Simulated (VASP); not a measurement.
# ZnSe2 (Pbca) in VASP: single point with r2SCAN

Aim: the single point of ZnSe2 with r2SCAN.

Everything below comes from runs of VASP 6.6.1. Logs are shortened: lines on timing, memory, paths and dates and some standing lists are left out, and cuts for length are marked.

### Step 1. The cell of the first run

It takes space group Pbca (No. 61, orthorhombic). The conventional cell has a = 6.197 Å, b = 6.402 Å, c = 6.402 Å, α = 90.00°, β = 90.00°, γ = 90.00°. Zn (site symmetry -1) has 6 Se at 2.61 to 2.69 Å within 3.4 Å. Se (site symmetry 1) has 1 Se at 2.37 Å and 3 Zn at 2.61 to 2.69 Å within 3.1 Å.

### Step 2. Single point, r2SCAN (biaxial strain in the a-b plane: +1.5 %, then relaxed in part)

POSCAR reads:

```
ZnSe2
1.0
    6.4015785282      0.0000000000      0.0000000000
    0.0000000000      6.4015785282      0.0000000000
    0.0000000000      0.0000000000      6.1971946068
Zn Se
4 8
Direct
    0.5000000000      0.5000000000      0.0000000000
    0.5000000000      0.0000000000      0.5000000000
    0.0000000000      0.5000000000      0.5000000000
    0.0000000000      0.0000000000      0.0000000000
    0.1076111940      0.8929842920      0.3906263345
    0.8923888060      0.3929842920      0.1093736655
    0.3923888060      0.1070157080      0.8906263345
    0.6076111940      0.6070157080      0.6093736655
    0.8923888060      0.1070157080      0.6093736655
    0.1076111940      0.6070157080      0.8906263345
    0.6076111940      0.8929842920      0.1093736655
    0.3923888060      0.3929842920      0.3906263345
```

INCAR.step1 reads:

```
SYSTEM = ZnSe2
ALGO = Normal
EDIFF = 1E-4
ENCUT = 520
GGA = PE
ISMEAR = 0
LASPH = .True.
LCHARG = .False.
LREAL = .False.
LWAVE = .True.
NBANDS = 60
NELM = 80
PREC = Accurate
SIGMA = 0.02
```

INCAR.step2 reads:

```
SYSTEM = ZnSe2
ALGO = Normal
EDIFF = 1E-6
ENCUT = 520
ISIF = 2
ISMEAR = 0
ISTART = 1
LASPH = .True.
LCHARG = .False.
LMIXTAU = .True.
LREAL = .False.
LWAVE = .False.
METAGGA = R2SCAN
NBANDS = 60
NELM = 80
PREC = Accurate
SIGMA = 0.02
```

KPOINTS reads:

```
k-points
0
Gamma
  4 4 4
  0 0 0
```

Potentials or basis: VASP PAW PBE potentials, release 64 (Zn, Se).

On the command line:

```console
$ cat potpaw_PBE.64/Zn/POTCAR potpaw_PBE.64/Se/POTCAR > POTCAR
$ cp INCAR.step1 INCAR
$ mpirun -np 1 vasp_std > vasp.out
$ cp INCAR.step2 INCAR
$ mpirun -np 1 vasp_std > vasp.out
```

OUTCAR:

```text
SYSTEM = ZnSe2
   EDIFF = 1E-6
   ENCUT = 520
   ISIF = 2
   ISMEAR = 0
   ISTART = 1
   LASPH = .True.
   LREAL = .False.
   METAGGA = R2SCAN
   NELM = 80
   PREC = Accurate

 ion  position               nearest neighbor table
   1  0.500  0.500  0.000-   8 2.61  12 2.61  10 2.69   6 2.69  11 2.69   7 2.69
   2  0.500  0.000  0.500-   7 2.61  11 2.61   9 2.69   5 2.69   8 2.69  12 2.69
   3  0.000  0.500  0.500-   6 2.61  10 2.61   8 2.69  12 2.69   5 2.69   9 2.69
   4  0.000  0.000  0.000-   5 2.61   9 2.61   7 2.69  11 2.69  10 2.69   6 2.69
   5  0.108  0.893  0.391-   9 2.37   4 2.61   2 2.69   3 2.69
   6  0.892  0.393  0.109-  10 2.37   3 2.61   1 2.69   4 2.69
   7  0.392  0.107  0.891-  11 2.37   2 2.61   4 2.69   1 2.69
   8  0.608  0.607  0.609-  12 2.37   1 2.61   3 2.69   2 2.69
   9  0.892  0.107  0.609-   5 2.37   4 2.61   2 2.69   3 2.69
  10  0.108  0.607  0.891-   6 2.37   3 2.61   1 2.69   4 2.69
  11  0.608  0.893  0.109-   7 2.37   2 2.61   4 2.69   1 2.69
  12  0.392  0.393  0.391-   8 2.37   1 2.61   3 2.69   2 2.69

  LATTYP: Found a simple tetragonal cell.
 ALAT       =     6.4015785282
 C/A-ratio  =     0.9680728869

  Lattice vectors:

 A1 = (   6.4015785282,   0.0000000000,   0.0000000000)
 A2 = (   0.0000000000,   6.4015785282,   0.0000000000)
 A3 = (   0.0000000000,   0.0000000000,   6.1971946068)

Analysis of symmetry for initial positions (statically):
=====================================================================
 Subroutine PRICEL returns:
 Original cell was already a primitive cell.

 Routine SETGRP: Setting up the symmetry group for a
 simple tetragonal supercell.

 Subroutine GETGRP returns: Found  8 space group operations
 (whereof  2 operations were pure point group operations)
 out of a pool of 16 trial point group operations.

The static configuration has the point symmetry S_2 .
 The point group associated with its full space group is D_2h.

Analysis of symmetry for dynamics (positions and initial velocities):
=====================================================================
 Subroutine PRICEL returns:
 Original cell was already a primitive cell.

 Routine SETGRP: Setting up the symmetry group for a
 simple tetragonal supercell.

 Subroutine GETGRP returns: Found  8 space group operations
 (whereof  2 operations were pure point group operations)
 out of a pool of 16 trial point group operations.

The dynamic configuration has the point symmetry S_2 .
 The point group associated with its full space group is D_2h.

 Subroutine INISYM returns: Found  8 space group operations
 (whereof  2 operations are pure point group operations),
 and found     1 'primitive' translations

----------------------------------------------------------------------------------------

                                     Primitive cell

  volume of cell :     253.9623

  direct lattice vectors                    reciprocal lattice vectors
     6.401578528  0.000000000  0.000000000     0.156211471  0.000000000  0.000000000
     0.000000000  6.401578528  0.000000000     0.000000000  0.156211471  0.000000000
     0.000000000  0.000000000  6.197194607     0.000000000  0.000000000  0.161363337

  length of vectors
     6.401578528  6.401578528  6.197194607     0.156211471  0.156211471  0.161363337

  position of ions in fractional coordinates (direct lattice)
     0.500000000  0.500000000  0.000000000
     0.500000000  0.000000000  0.500000000
     0.000000000  0.500000000  0.500000000
     0.000000000  0.000000000  0.000000000
     0.107611194  0.892984292  0.390626334
     0.892388806  0.392984292  0.109373666
     0.392388806  0.107015708  0.890626334
     0.607611194  0.607015708  0.609373666
     0.892388806  0.107015708  0.609373666
     0.107611194  0.607015708  0.890626334
     0.607611194  0.892984292  0.109373666
     0.392388806  0.392984292  0.390626334

  ion indices of the primitive-cell ions
   primitive index   ion index
                 1           1
                 2           2
                 3           3
                 4           4
                 5           5
                 6           6
                 7           7
                 8           8
                 9           9
                10          10
                11          11
                12          12

----------------------------------------------------------------------------------------

 KPOINTS: k-points

Automatic generation of k-mesh.
 Grid dimensions read from file:
 generate k-points for:    4    4    4

 Generating k-lattice:

  Cartesian coordinates                     Fractional coordinates (reciprocal lattice)
     0.039052868  0.000000000  0.000000000     0.250000000  0.000000000  0.000000000
     0.000000000  0.039052868  0.000000000     0.000000000  0.250000000  0.000000000
     0.000000000  0.000000000  0.040340834     0.000000000  0.000000000  0.250000000

  Length of vectors
     0.039052868  0.039052868  0.040340834

  Shift w.r.t. Gamma in fractional coordinates (k-lattice)
     0.000000000  0.000000000  0.000000000

 Subroutine IBZKPT returns following result:
 ===========================================

 Found     27 irreducible k-points:

 Following reciprocal coordinates:
            Coordinates               Weight
  0.000000  0.000000  0.000000      1.000000
  0.250000  0.000000  0.000000      2.000000
  0.000000  0.250000  0.000000      2.000000
  0.500000  0.000000  0.000000      1.000000
  0.000000  0.500000  0.000000      1.000000
  0.250000  0.250000  0.000000      4.000000
[... 16 lines left out ...]
  0.000000  0.500000  0.500000      1.000000
  0.250000  0.250000  0.500000      4.000000
 [... further k-points ...]
   k-points           NKPTS =     27   k-points in BZ     NKDIM =     27   number of bands    NBANDS=     60
   number of dos      NEDOS =    301   number of ions     NIONS =     12
   total plane-waves  NPLWV = 110592
   dimension x,y,z NGX =    48 NGY =   48 NGZ =   48
   dimension x,y,z NGXF=    96 NGYF=   96 NGZF=   96
   ions per type =               4   8
   NGX,Y,Z   is equivalent  to a cutoff of  12.47, 12.47, 12.88 a.u.
   NGXF,Y,Z  is equivalent  to a cutoff of  24.93, 24.93, 25.75 a.u.
 SYSTEM =  ZnSe2
   PREC   = accura    normal or accurate (medium, high low for compatibility)
   ISTART =      1    job   : 0-new  1-cont  2-samecut
   ICHARG =      0    charge: 1-file 2-atom 10-const
   ISPIN  =      1    spin polarized calculation?
   LNONCOLLINEAR =      F non collinear calculations
   LSORBIT =      F    spin-orbit coupling
   LASPH  =      T    aspherical Exc in radial PAW
   ENCUT  =  520.0 eV  38.22 Ry    6.18 a.u.  11.90 11.90 11.52*2*pi/ulx,y,z
   NELM   =     80;   NELMIN=  2; NELMDL=  0     # of ELM steps
   EDIFF  = 0.1E-05   stopping-criterion for ELM
   LREAL  =      F    real-space projection
   EDIFFG = 0.1E-04   stopping-criterion for IOM
   NSW    =      0    number of steps for IOM
   IBRION =     -1    ionic relax: 0-MD 1-quasi-New 2-CG
   NFREE  =      0    steps in history (QN), initial steepest desc. (CG)
   ISIF   =      2    stress and relaxation
   ISYM   =      2    0-nonsym 1-usesym 2-fastsym
   POTIM  = 0.5000    time-step for ionic-motion
   TEBEG  =    0.0;   TEEND  =   0.0 temperature during run
   PSTRESS=    0.0 pullay stress
   NELECT =      96.0000    total number of electrons
   NUPDOWN=      -1.0000    fix difference up-down
   EMIN   =  10.00;   EMAX   =-10.00  energy-range for DOS
   EFERMI =   0.00;   METHOD = LEGACY
   ISMEAR =     0;   SIGMA  =   0.02  broadening in eV -4-tet -1-fermi 0-gaus
   EFERMI_NEDOS =   21; number of points for ismear=-14 and -15
   IALGO  =     38    algorithm
   IMIX   =      4    mixing-type and parameters
     AMIX     =   0.40;   BMIX     =  1.00
     AMIX_MAG =   1.60;   BMIX_MAG =  1.00
  volume/ion in A,a.u.               =      21.16       142.82
  Fermi-wavevector in a.u.,A,eV,Ry     =   1.183701  2.236871 19.063788  1.401149
  Thomas-Fermi vector in A             =   2.319930
   LORBIT       =      0    0 simple, 1 ext, 2 COOP (PROOUT), +10 PAW based schemes
   METAGGA = R2SCAN    functional components
   LHFCALC =     F    Hartree Fock is set to
   AEXX    =    0.0000 exact exchange contribution
   IVDW    =     0    specifies the selected vdW correction
   LEPSILON=     F    determine dielectric tensor
   LRPA    =     F    only Hartree local field effects (RPA)
 non-spin polarized calculation
 Gauss-broadening in eV      SIGMA  =   0.02
  energy-cutoff  :      520.00
  volume of cell :      253.96
 maximum number of plane-waves:      6880
   NGX = 23   NGY = 23   NGZ = 23

 number of electron      96.0000058 magnetization

 Free energy of the ion-electron system (eV)
  ---------------------------------------------------
  ext. energy  EPLUGINS =         0.00000000
  ---------------------------------------------------
  free energy    TOTEN  =      -155.22138799 eV

  energy without entropy =     -155.22138799  energy(sigma->0) =     -155.22138799

 E-fermi :   3.5876     XC(G=0): -10.5023

 val. band max:        3.4862672303   @ k =   0.0000   0.0000   0.0000
 cond. band min:       4.6051155033   @ k =   0.2500   0.2500   0.2500
 fundamental gap:      1.1188482730
 Fermi energy:         3.5876378061

 k-point     1 :       0.0000    0.0000    0.0000
  band No.  band energies     occupation
      1     -12.4939      2.00000
      2     -11.4797      2.00000
      3     -11.4735      2.00000
      4     -11.3922      2.00000
      5      -9.0564      2.00000
      6      -9.0486      2.00000
[... 52 lines left out ...]
     59       9.0991      0.00000
     60       9.9272      0.00000

 k-point     2 :       0.2500    0.0000    0.0000
  band No.  band energies     occupation
      1     -12.3691      2.00000
      2     -11.6588      2.00000
      3     -11.4469      2.00000
      4     -11.3891      2.00000
      5      -9.0391      2.00000
      6      -9.0362      2.00000
[... 1383 lines left out ...]
      4     -11.5472      2.00000
      5      -9.0658      2.00000
      6      -9.0658      2.00000
[... 52 lines left out ...]
     59       9.4121      0.00000
     60       9.4122      0.00000

 [... further k-points ...]

------------------------ aborting loop because EDIFF is reached ----------------------------------------

  FORCE on cell =-STRESS in cart. coord.  units (eV):
  Direction    XX          YY          ZZ          XY          YZ          ZX
  --------------------------------------------------------------------------------------
  -------------------------------------------------------------------------------------
  Total       -1.4426122     -1.4721028      0.1035918      0.0000000      0.0000000      0.0000000
  in kB       -9.1010376     -9.2870850      0.6535317      0.0000000      0.0000000      0.0000000
  external PRESSURE =      -5.9115303 kB  Pullay stress =       0.0000000 kB

 VOLUME and BASIS-vectors are now :
 -----------------------------------------------------------------------------
  energy-cutoff  :      520.00
  volume of cell :      253.96
      direct lattice vectors                 reciprocal lattice vectors
     6.401578528  0.000000000  0.000000000     0.156211471  0.000000000  0.000000000
     0.000000000  6.401578528  0.000000000     0.000000000  0.156211471  0.000000000
     0.000000000  0.000000000  6.197194607     0.000000000  0.000000000  0.161363337

 POSITION                                       TOTAL-FORCE (eV/Angst)
 -----------------------------------------------------------------------------------
      3.20079      3.20079      0.00000         0.000000      0.000000      0.000000
      3.20079      0.00000      3.09860         0.000000      0.000000      0.000000
      0.00000      3.20079      3.09860         0.000000      0.000000      0.000000
      0.00000      0.00000      0.00000         0.000000      0.000000      0.000000
      0.68888      5.71651      2.42079        -0.000153     -0.000072      0.003931
      5.71270      2.51572      0.67781         0.000153     -0.000072     -0.003931
      2.51191      0.68507      5.51938         0.000153      0.000072      0.003931
      3.88967      3.88586      3.77641        -0.000153      0.000072     -0.003931
      5.71270      0.68507      3.77641         0.000153      0.000072     -0.003931
      0.68888      3.88586      5.51938        -0.000153      0.000072      0.003931
      3.88967      5.71651      0.67781        -0.000153     -0.000072     -0.003931
      2.51191      2.51572      2.42079         0.000153     -0.000072      0.003931
 -----------------------------------------------------------------------------------
    total drift:                                0.000000     -0.000000     -0.000000

  FREE ENERGIE OF THE ION-ELECTRON SYSTEM (eV)
  ---------------------------------------------------
  free  energy   TOTEN  =      -155.2213879850 eV

  energy  without entropy=     -155.2213879850  energy(sigma->0) =     -155.22138799
```

Run time: 18 min. Hardware: 1 thread of Intel Xeon 8259CL, shared host; peak memory 0.55 GiB.

What came out:

* Free energy: -155.2214 eV
* Pressure: -0.6 GPa
* Largest force: 0.004 eV/Å
* Band gap on the k mesh: 1.12 eV (least direct gap 1.33 eV)

Forces in eV/Å, atoms in the order of the input:
```
Zn   0.000  0.000  0.000
Zn   0.000  0.000  0.000
Zn   0.000  0.000  0.000
Zn   0.000  0.000  0.000
Se   0.000  0.000  0.004
Se   0.000  0.000 -0.004
Se   0.000  0.000  0.004
Se   0.000  0.000 -0.004
Se   0.000  0.000 -0.004
Se   0.000  0.000  0.004
Se   0.000  0.000 -0.004
Se   0.000  0.000  0.004
```

Levels at points of the mesh, in eV from the valence-band top:
```tsv
k point	band 44	band 45	band 46	band 47	band 48	band 49	band 50	band 51	band 52	band 53
(0.00, 0.00, 0.00)	-0.79	-0.78	-0.77	-0.17	0.00	1.33	1.84	2.44	2.46	2.47
(0.50, 0.00, 0.00)	-2.02	-1.59	-1.59	-0.21	-0.21	1.55	1.55	1.64	1.64	3.40
(0.00, 0.50, 0.00)	-1.95	-1.71	-1.71	-0.22	-0.22	1.58	1.58	1.60	1.60	3.58
(0.50, 0.50, 0.00)	-1.80	-1.60	-1.60	-1.60	-1.60	1.49	1.49	1.49	1.49	3.18
(0.00, 0.00, 0.50)	-2.03	-1.36	-1.36	-0.26	-0.26	1.61	1.61	1.65	1.65	3.41
(0.50, 0.00, 0.50)	-1.83	-1.51	-1.51	-1.51	-1.51	1.57	1.57	1.57	1.57	3.03
(0.00, 0.50, 0.50)	-1.85	-1.49	-1.49	-1.49	-1.49	1.57	1.57	1.57	1.57	3.08
(0.50, 0.50, 0.50)	-2.22	-2.06	-2.06	-2.06	-2.06	1.64	1.64	1.64	1.64	2.99
```

Caveat: the cell differs from its parent crystal (biaxial strain in the a-b plane: +1.5 %, then relaxed in part); the PAW data sets were made with another functional, which shifts forces and pressure a little. A k mesh can miss the band edges.
